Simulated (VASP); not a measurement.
Runs of VASP 6.6.1 on As. The structure is that of space group Fd-3m (No. 227), or close to it. The cells are those of the table. This isn't the form of As at room conditions, which is rhombohedral.

| level | spin | cell | smearing | gap on the mesh (eV) | pressure (GPa) |
| --- | --- | --- | --- | --- | --- |
| revPBE | off | a = 3.253 Å, angles 60.0°, 2 atoms | fermi-dirac 0.08 eV | none | (a) |
| PBEsol | off | a = 4.128 Å, angles 60.0°, 2 atoms | fermi-dirac 0.08 eV | none | 5.4 |
| PBEsol | collinear | a = 3.732 Å, angles 60.0°, 2 atoms | methfessel-paxton 0.1 eV | none | (b) |
| PBEsol+D3(BJ) | off | a = 3.253 Å, angles 60.0°, 2 atoms | fermi-dirac 0.08 eV | none | 199.0 |
| PBEsol | off | a = 3.413 Å, angles 60.0°, 2 atoms | fermi-dirac 0.08 eV | none | 124.0 |

Alike in all rows: task single point; potentials or basis VASP PAW PBE potentials, release 64 (As); k mesh 11 × 11 × 11; cutoff (eV) 500.

Estimate the missing entries.

(a) 218.2; (b) 42.3.

Caveats: the cell stands under pressure; the PAW data sets were made with another functional, which shifts forces and pressure a little; three body term missing (at least some runs).

A k mesh can miss the band edges, and the runs leave out spin-orbit coupling on As.

A gap of «none» marks levels without a gap at the run's occupations.

Wall-clock times with 2 atoms in the input: PBEsol+D3(BJ) single point, 8.4 s; revPBE single point, 9.7 s; PBEsol single point (3 runs), 18 to 32 s each. They ran on one MPI rank of Intel Xeon 8481C. Launch command: `mpirun -np 1 vasp_std > vasp.out`. The times give a sense of scale, and aren't a controlled comparison. The hosts were shared, so the times are rough.
